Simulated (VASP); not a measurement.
# Se (P4/mmm) in VASP: further runs, part 2 of 2

VASP 6.6.1. The steps go on from the part before.

## (3) Single point, LDA (strain +0.015 along x and y, +0.000 along z)

INCAR

```
SYSTEM = Se
PREC = Accurate
ENCUT = 520
EDIFF = 1E-7
ISMEAR = 0
SIGMA = 0.15
LREAL = .False.
LASPH = .True.
NELM = 80
ALGO = Normal
ISIF = 2
LWAVE = .False.
LCHARG = .False.
NBANDS = 9
```

KPOINTS

```
Automatic mesh
0
Gamma
  16 16 16
  0 0 0
```

POSCAR

```
Se
1.0
    2.8527214653      0.0000000000      0.0000000000
    0.0000000000      2.8527214653      0.0000000000
    0.0000000000      0.0000000000      2.8105630200
Se
1
Direct
    0.0000000000      0.0000000000      0.0000000000
```

Potentials or basis: VASP PAW LDA potentials, release 64 (Se).

Run with:

```sh
$ cat potpaw_LDA.64/Se/POTCAR > POTCAR
$ mpirun -np 1 vasp_std > vasp.out
```

OUTCAR:

```text
SYSTEM = Se
   PREC = Accurate
   ENCUT = 520
   EDIFF = 1E-7
   ISMEAR = 0
   LREAL = .False.
   LASPH = .True.
   NELM = 80
   ISIF = 2

 ion  position               nearest neighbor table
   1  0.000  0.000  0.000-

  LATTYP: Found a simple tetragonal cell.
 ALAT       =     2.8527214653
 C/A-ratio  =     0.9852216749

  Lattice vectors:

 A1 = (   2.8527214653,   0.0000000000,   0.0000000000)
 A2 = (   0.0000000000,   2.8527214653,   0.0000000000)
 A3 = (   0.0000000000,   0.0000000000,   2.8105630200)

Analysis of symmetry for initial positions (statically):
=====================================================================
 Subroutine PRICEL returns:
 Original cell was already a primitive cell.

 Routine SETGRP: Setting up the symmetry group for a
 simple tetragonal supercell.

 Subroutine GETGRP returns: Found 16 space group operations
 (whereof 16 operations were pure point group operations)
 out of a pool of 16 trial point group operations.

The static configuration has the point symmetry D_4h.

Analysis of symmetry for dynamics (positions and initial velocities):
=====================================================================
 Subroutine PRICEL returns:
 Original cell was already a primitive cell.

 Routine SETGRP: Setting up the symmetry group for a
 simple tetragonal supercell.

 Subroutine GETGRP returns: Found 16 space group operations
 (whereof 16 operations were pure point group operations)
 out of a pool of 16 trial point group operations.

The dynamic configuration has the point symmetry D_4h.

 Subroutine INISYM returns: Found 16 space group operations
 (whereof 16 operations are pure point group operations),
 and found     1 'primitive' translations

----------------------------------------------------------------------------------------

                                     Primitive cell

  volume of cell :      22.8724

  direct lattice vectors                    reciprocal lattice vectors
     2.852721465  0.000000000  0.000000000     0.350542460  0.000000000  0.000000000
     0.000000000  2.852721465  0.000000000     0.000000000  0.350542460  0.000000000
     0.000000000  0.000000000  2.810563020     0.000000000  0.000000000  0.355800597

  length of vectors
     2.852721465  2.852721465  2.810563020     0.350542460  0.350542460  0.355800597

  position of ions in fractional coordinates (direct lattice)
     0.000000000  0.000000000  0.000000000

  ion indices of the primitive-cell ions
   primitive index   ion index
                 1           1

----------------------------------------------------------------------------------------

 KPOINTS: Automatic mesh

Automatic generation of k-mesh.
 Grid dimensions read from file:
 generate k-points for:   16   16   16

 Generating k-lattice:

  Cartesian coordinates                     Fractional coordinates (reciprocal lattice)
     0.021908904  0.000000000  0.000000000     0.062500000  0.000000000  0.000000000
     0.000000000  0.021908904  0.000000000     0.000000000  0.062500000  0.000000000
     0.000000000  0.000000000  0.022237537     0.000000000  0.000000000  0.062500000

  Length of vectors
     0.021908904  0.021908904  0.022237537

  Shift w.r.t. Gamma in fractional coordinates (k-lattice)
     0.000000000  0.000000000  0.000000000

 Subroutine IBZKPT returns following result:
 ===========================================

 Found    405 irreducible k-points:

 Following reciprocal coordinates:
            Coordinates               Weight
  0.000000  0.000000  0.000000      1.000000
  0.062500  0.000000  0.000000      4.000000
  0.125000  0.000000  0.000000      4.000000
  0.187500  0.000000  0.000000      4.000000
  0.250000  0.000000  0.000000      4.000000
  0.312500  0.000000  0.000000      4.000000
[... 16 lines left out ...]
  0.437500  0.125000  0.000000      8.000000
  0.500000  0.125000  0.000000      4.000000
 [... further k-points ...]
   k-points           NKPTS =    405   k-points in BZ     NKDIM =    405   number of bands    NBANDS=      9
   number of dos      NEDOS =    301   number of ions     NIONS =      1
   total plane-waves  NPLWV =  13824
   dimension x,y,z NGX =    24 NGY =   24 NGZ =   24
   dimension x,y,z NGXF=    48 NGYF=   48 NGZF=   48
   ions per type =               1
   NGX,Y,Z   is equivalent  to a cutoff of  13.99, 13.99, 14.20 a.u.
   NGXF,Y,Z  is equivalent  to a cutoff of  27.97, 27.97, 28.39 a.u.
 SYSTEM =  Se
   PREC   = accura    normal or accurate (medium, high low for compatibility)
   ISTART =      0    job   : 0-new  1-cont  2-samecut
   ICHARG =      2    charge: 1-file 2-atom 10-const
   ISPIN  =      1    spin polarized calculation?
   LNONCOLLINEAR =      F non collinear calculations
   LSORBIT =      F    spin-orbit coupling
   LASPH  =      T    aspherical Exc in radial PAW
   ENCUT  =  520.0 eV  38.22 Ry    6.18 a.u.   5.30  5.30  5.23*2*pi/ulx,y,z
   NELM   =     80;   NELMIN=  2; NELMDL= -5     # of ELM steps
   EDIFF  = 0.1E-06   stopping-criterion for ELM
   LREAL  =      F    real-space projection
   EDIFFG = 0.1E-05   stopping-criterion for IOM
   NSW    =      0    number of steps for IOM
   IBRION =     -1    ionic relax: 0-MD 1-quasi-New 2-CG
   NFREE  =      0    steps in history (QN), initial steepest desc. (CG)
   ISIF   =      2    stress and relaxation
   ISYM   =      2    0-nonsym 1-usesym 2-fastsym
   POTIM  = 0.5000    time-step for ionic-motion
   TEBEG  =    0.0;   TEEND  =   0.0 temperature during run
   PSTRESS=    0.0 pullay stress
   NELECT =       6.0000    total number of electrons
   NUPDOWN=      -1.0000    fix difference up-down
   EMIN   =  10.00;   EMAX   =-10.00  energy-range for DOS
   EFERMI =   0.00;   METHOD = LEGACY
   ISMEAR =     0;   SIGMA  =   0.15  broadening in eV -4-tet -1-fermi 0-gaus
   EFERMI_NEDOS =   21; number of points for ismear=-14 and -15
   IALGO  =     38    algorithm
   IMIX   =      4    mixing-type and parameters
     AMIX     =   0.40;   BMIX     =  1.00
     AMIX_MAG =   1.60;   BMIX_MAG =  1.00
  volume/ion in A,a.u.               =      22.87       154.35
  Fermi-wavevector in a.u.,A,eV,Ry     =   1.047984  1.980402 14.942870  1.098270
  Thomas-Fermi vector in A             =   2.182887
   LORBIT       =      0    0 simple, 1 ext, 2 COOP (PROOUT), +10 PAW based schemes
   GGA     = CA    functional components
   LHFCALC =     F    Hartree Fock is set to
   AEXX    =    0.0000 exact exchange contribution
   IVDW    =     0    specifies the selected vdW correction
   LEPSILON=     F    determine dielectric tensor
   LRPA    =     F    only Hartree local field effects (RPA)
 non-spin polarized calculation
 Gauss-broadening in eV      SIGMA  =   0.15
  energy-cutoff  :      520.00
  volume of cell :       22.87
 maximum number of plane-waves:       632
 NGX is ok and might be reduce to    24

 number of electron       5.9999998 magnetization

 Free energy of the ion-electron system (eV)
  ---------------------------------------------------
  ext. energy  EPLUGINS =         0.00000000
  ---------------------------------------------------
  free energy    TOTEN  =        -4.05281648 eV

  energy without entropy =       -4.04695681  energy(sigma->0) =       -4.04988665

 E-fermi :   4.5006     XC(G=0): -10.1089

 val. band max:        4.4981380421   @ k =   0.1875   0.1250   0.1250
 cond. band min:       4.5092418202   @ k =   0.1250   0.1250   0.1875
 fundamental gap:      0.0111037780
 Fermi energy:         4.5005839601

 k-point     1 :       0.0000    0.0000    0.0000
  band No.  band energies     occupation
      1     -11.3581      2.00000
      2       5.8048      0.00000
      3       5.8048      0.00000
      4       6.1815      0.00000
      5      12.0315      0.00000
      6      12.3139      0.00000
      7      12.5877      0.00000
      8      26.4397      0.00000
      9      26.7821      0.00000
[... 265 lines left out ...]
 k-point    24 :       0.5000    0.1250    0.0000
  band No.  band energies     occupation
      1      -9.1891      2.00000
      2      -2.0406      2.00000
      3       5.5007      0.00000
      4       7.6600      0.00000
      5      13.9148      0.00000
      6      15.4372      0.00000
      7      17.4225      0.00000
      8      18.6116      0.00000
      9      19.1031      0.00000

 [... further k-points ...]

------------------------ aborting loop because EDIFF is reached ----------------------------------------

  FORCE on cell =-STRESS in cart. coord.  units (eV):
  Direction    XX          YY          ZZ          XY          YZ          ZX
  --------------------------------------------------------------------------------------
  -------------------------------------------------------------------------------------
  Total       -0.7843841     -0.7843841     -0.6819770      0.0000000      0.0000000      0.0000000
  in kB      -54.9448917    -54.9448917    -47.7714299      0.0000000      0.0000000      0.0000000
  external PRESSURE =     -52.5537378 kB  Pullay stress =       0.0000000 kB

 VOLUME and BASIS-vectors are now :
 -----------------------------------------------------------------------------
  energy-cutoff  :      520.00
  volume of cell :       22.87
      direct lattice vectors                 reciprocal lattice vectors
     2.852721465  0.000000000  0.000000000     0.350542460  0.000000000  0.000000000
     0.000000000  2.852721465  0.000000000     0.000000000  0.350542460  0.000000000
     0.000000000  0.000000000  2.810563020     0.000000000  0.000000000  0.355800597

 POSITION                                       TOTAL-FORCE (eV/Angst)
 -----------------------------------------------------------------------------------
      0.00000      0.00000      0.00000         0.000000      0.000000      0.000000
 -----------------------------------------------------------------------------------
    total drift:                               -0.000000      0.000000      0.000000

  FREE ENERGIE OF THE ION-ELECTRON SYSTEM (eV)
  ---------------------------------------------------
  free  energy   TOTEN  =        -4.0528164837 eV

  energy  without entropy=       -4.0469568118  energy(sigma->0) =       -4.04988665
```

It took 26 s on 1 thread of Intel Xeon Platinum 8488C (Sapphire Rapids), shared host; peak memory 0.18 GiB.

What came out:

```
Free energy            : -4.0528 eV
Pressure               : -5.3 GPa
Band gap on the k mesh : zero (bands 3 and 4 overlap by 5.86 eV)
```

Caveat: the cell differs from its parent crystal (strain +0.015 along x and y, +0.000 along z); the cell stands under tension.

## (4) Single point, LDA (strain +0.015 along x and y, -0.030 along z)

INCAR

```
SYSTEM = Se
  PREC = Accurate
  ENCUT = 520
  EDIFF = 1E-6
  ISMEAR = 0
  SIGMA = 0.15
  LREAL = .False.
  LASPH = .True.
  NELM = 80
  ALGO = Normal
  ISIF = 2
  LWAVE = .False.
  LCHARG = .False.
  GGA = CA
  NBANDS = 9
```

KPOINTS

```
regular mesh
0
Gamma
  16 16 16
  0 0 0
```

POSCAR, as its differences from that of step 3:

```diff
@@ -4,3 +4,3 @@
     0.0000000000      2.8527214653      0.0000000000
-    0.0000000000      0.0000000000      2.8105630200
+    0.0000000000      0.0000000000      2.7262461294
 Se
```

Potentials or basis: VASP PAW LDA potentials, release 64 (Se).

Run with:

```sh
$ cat potpaw_LDA.64/Se/POTCAR > POTCAR
$ mpirun -np 1 vasp_std > vasp.out
```

OUTCAR:

```text
SYSTEM = Se
   PREC = Accurate
   ENCUT = 520
   EDIFF = 1E-6
   ISMEAR = 0
   LREAL = .False.
   LASPH = .True.
   NELM = 80
   ISIF = 2
   GGA = CA

 ion  position               nearest neighbor table
   1  0.000  0.000  0.000-

  LATTYP: Found a simple tetragonal cell.
 ALAT       =     2.8527214653
 C/A-ratio  =     0.9556650246

  Lattice vectors:

 A1 = (   2.8527214653,   0.0000000000,   0.0000000000)
 A2 = (   0.0000000000,   2.8527214653,   0.0000000000)
 A3 = (   0.0000000000,   0.0000000000,   2.7262461294)

Analysis of symmetry for initial positions (statically):
=====================================================================
 Subroutine PRICEL returns:
 Original cell was already a primitive cell.

 Routine SETGRP: Setting up the symmetry group for a
 simple tetragonal supercell.

 Subroutine GETGRP returns: Found 16 space group operations
 (whereof 16 operations were pure point group operations)
 out of a pool of 16 trial point group operations.

The static configuration has the point symmetry D_4h.

Analysis of symmetry for dynamics (positions and initial velocities):
=====================================================================
 Subroutine PRICEL returns:
 Original cell was already a primitive cell.

 Routine SETGRP: Setting up the symmetry group for a
 simple tetragonal supercell.

 Subroutine GETGRP returns: Found 16 space group operations
 (whereof 16 operations were pure point group operations)
 out of a pool of 16 trial point group operations.

The dynamic configuration has the point symmetry D_4h.

 Subroutine INISYM returns: Found 16 space group operations
 (whereof 16 operations are pure point group operations),
 and found     1 'primitive' translations

----------------------------------------------------------------------------------------

                                     Primitive cell

  volume of cell :      22.1862

  direct lattice vectors                    reciprocal lattice vectors
[... 110 lines left out ...]
   GGA     = CA    functional components
   LHFCALC =     F    Hartree Fock is set to
   AEXX    =    0.0000 exact exchange contribution
   IVDW    =     0    specifies the selected vdW correction
   LEPSILON=     F    determine dielectric tensor
   LRPA    =     F    only Hartree local field effects (RPA)
 non-spin polarized calculation
 Gauss-broadening in eV      SIGMA  =   0.15
  energy-cutoff  :      520.00
  volume of cell :       22.19
 maximum number of plane-waves:       614
 NGX is ok and might be reduce to    24

 number of electron       6.0000000 magnetization

 Free energy of the ion-electron system (eV)
  ---------------------------------------------------
  ext. energy  EPLUGINS =         0.00000000
  ---------------------------------------------------
  free energy    TOTEN  =        -4.06603073 eV

  energy without entropy =       -4.06005868  energy(sigma->0) =       -4.06304471

 E-fermi :   4.9017     XC(G=0): -10.2369

 val. band max:        4.9002107659   @ k =   0.5000   0.0625   0.1875
 cond. band min:       4.9079566133   @ k =   0.0000   0.0000   0.1250
 fundamental gap:      0.0077458474
 Fermi energy:         4.9017277974

 k-point     1 :       0.0000    0.0000    0.0000
  band No.  band energies     occupation
      1     -11.2698      2.00000
      2       5.9533      0.00000
      3       5.9533      0.00000
      4       7.1694      0.00000
      5      12.1297      0.00000
      6      12.4622      0.00000
      7      13.5672      0.00000
      8      26.5758      0.00000
      9      27.7666      0.00000
[... 265 lines left out ...]
 k-point    24 :       0.5000    0.1250    0.0000
  band No.  band energies     occupation
      1      -9.1167      2.00000
      2      -1.8940      2.00000
      3       5.6409      0.00000
      4       8.6170      0.00000
      5      14.1226      0.00000
      6      16.0819      0.00000
      7      17.8114      0.00000
      8      19.7458      0.00000
      9      20.0167      0.00000

 [... further k-points ...]

------------------------ aborting loop because EDIFF is reached ----------------------------------------

  FORCE on cell =-STRESS in cart. coord.  units (eV):
  Direction    XX          YY          ZZ          XY          YZ          ZX
  --------------------------------------------------------------------------------------
  -------------------------------------------------------------------------------------
  Total       -0.5513471     -0.5513471     -0.1530829      0.0000000      0.0000000     -0.0000000
  in kB      -39.8154723    -39.8154723    -11.0548619      0.0000000      0.0000000     -0.0000000
  external PRESSURE =     -30.2286021 kB  Pullay stress =       0.0000000 kB

 VOLUME and BASIS-vectors are now :
 -----------------------------------------------------------------------------
  energy-cutoff  :      520.00
  volume of cell :       22.19
      direct lattice vectors                 reciprocal lattice vectors
     2.852721465  0.000000000  0.000000000     0.350542460  0.000000000  0.000000000
     0.000000000  2.852721465  0.000000000     0.000000000  0.350542460  0.000000000
     0.000000000  0.000000000  2.726246129     0.000000000  0.000000000  0.366804739

 POSITION                                       TOTAL-FORCE (eV/Angst)
 -----------------------------------------------------------------------------------
      0.00000      0.00000      0.00000         0.000000      0.000000      0.000000
 -----------------------------------------------------------------------------------
    total drift:                               -0.000000      0.000000      0.000000

  FREE ENERGIE OF THE ION-ELECTRON SYSTEM (eV)
  ---------------------------------------------------
  free  energy   TOTEN  =        -4.0660307338 eV

  energy  without entropy=       -4.0600586771  energy(sigma->0) =       -4.06304471
```

OSZICAR:

```text
N       E                     dE             d eps       ncg     rms          rms(c)
DAV:   1     0.900506871077E+01    0.90051E+01   -0.27947E+03  7346   0.557E+02
DAV:   2    -0.375439026024E+01   -0.12759E+02   -0.12244E+02  9813   0.767E+01
DAV:   3    -0.406735138085E+01   -0.31296E+00   -0.31136E+00  8618   0.111E+01
DAV:   4    -0.406802471373E+01   -0.67333E-03   -0.67329E-03 10258   0.599E-01
DAV:   5    -0.406802534366E+01   -0.62993E-06   -0.62998E-06  8688   0.144E-02    0.403E+00
DAV:   6    -0.406665815927E+01    0.13672E-02   -0.81661E-04  8552   0.161E-01    0.240E+00
DAV:   7    -0.406604648839E+01    0.61167E-03   -0.13715E-03  7856   0.218E-01    0.451E-02
DAV:   8    -0.406603006796E+01    0.16420E-04   -0.79032E-05  7975   0.473E-02    0.830E-03
DAV:   9    -0.406603073384E+01   -0.66588E-06   -0.19243E-06  8698   0.869E-03
   1 F= -.40660307E+01 E0= -.40630447E+01  d E =-.597206E-02
```

stdout:

```text
POSCAR found type information on POSCAR Se
 POSCAR found :  1 types and       1 ions
 scaLAPACK will be used
 LDA part: xc-table for (Slater(with rela. corr.)+CA(PZ))
 , standard interpolation
 POSCAR, INCAR and KPOINTS ok, starting setup
 FFT: planning ... GRIDC
 FFT: planning ... GRID_SOFT
 FFT: planning ... GRID
 WAVECAR not read
 entering main loop
```

Wall time 40 s (1 thread of Intel Xeon (Emerald Rapids), shared host); peak memory 0.18 GiB.

Results:

```
Free energy            : -4.0660 eV
Pressure               : -3.0 GPa
Band gap on the k mesh : zero (bands 3 and 4 overlap by 5.96 eV)
```

Stress tensor (GPa, compression positive):
```
-3.98  0.00  0.00
 0.00 -3.98  0.00
 0.00  0.00 -1.11
```

Caveat: the cell differs from its parent crystal (strain +0.015 along x and y, -0.030 along z); the cell stands under tension.

## (5) Single point, LDA (strain +0.030 along x and y, -0.015 along z)

INCAR

```
ALGO = Normal
EDIFF = 1E-7
ENCUT = 520
ISIF = 2
ISMEAR = 0
LASPH = True
LCHARG = False
LREAL = False
LWAVE = False
NBANDS = 9
NELM = 100
PREC = Accurate
SIGMA = 0.15
```

KPOINTS

```
k-points
0
Gamma
  16 16 16
```

POSCAR

```
Se
1.0
    2.8948799106      0.0000000000      0.0000000000
    0.0000000000      2.8948799106      0.0000000000
    0.0000000000      0.0000000000      2.7684045747
Se
1
Direct
    0.0000000000      0.0000000000      0.0000000000
```

Run with:

```sh
$ cat potpaw_LDA.64/Se/POTCAR > POTCAR
$ mpirun -np 1 vasp_std > vasp.out
```

Run time: 28 s. Hardware: 1 thread of Intel Xeon 8481C, shared host; peak memory 0.19 GiB.

Results (log left out):

```
Free energy            : -4.0376 eV
Pressure               : -5.9 GPa
Band gap on the k mesh : zero (bands 3 and 4 overlap by 5.62 eV)
```

Stress tensor (GPa, compression positive):
```
-6.57  0.00  0.00
 0.00 -6.57  0.00
 0.00  0.00 -4.55
```

Levels at points of the mesh, in eV from the Fermi level:
| k point | band 1 | band 2 | band 3 | band 4 | band 5 | band 6 |
| --- | --- | --- | --- | --- | --- | --- |
| (0.00, 0.00, 0.00) | -15.78 | 1.01 | 1.01 | 2.14 | 7.13 | 7.65 |
| (0.50, 0.00, 0.00) | -13.98 | -6.61 | 2.26 | 3.34 | 9.81 | 11.54 |
| (0.50, 0.50, 0.00) | -12.22 | -4.83 | -4.83 | 3.00 | 4.42 | 13.52 |
| (0.00, 0.00, 0.50) | -13.44 | -6.83 | 2.63 | 2.63 | 10.15 | 11.23 |
| (0.50, 0.00, 0.50) | -11.66 | -5.14 | -4.42 | 3.08 | 3.73 | 13.18 |
| (0.50, 0.50, 0.50) | -9.88 | -3.66 | -2.89 | -2.89 | 5.81 | 5.81 |

Caveat: the cell differs from its parent crystal (strain +0.030 along x and y, -0.015 along z); the cell stands under tension.

## (6) Summary

| cell | gap on the mesh (eV) | pressure (GPa) |
| --- | --- | --- |
| a = 2.811, b = 2.811, c = 2.895 Å, 1 atom | none | -5.2 |
| a = 2.853, b = 2.853, c = 2.811 Å, 1 atom | none | -5.3 |
| a = 2.853, b = 2.853, c = 2.726 Å, 1 atom | none | -3.0 |
| a = 2.895, b = 2.895, c = 2.768 Å, 1 atom | none | -5.9 |

Alike in all rows: task single point; level LDA; potentials or basis VASP PAW LDA potentials, release 64 (Se); no spin polarisation; k mesh 16 × 16 × 16; cutoff (eV) 520; smearing gaussian 0.15 eV.

Caveats: the cell stands under tension.

Absolute energies hang on the potentials; compare differences alone.
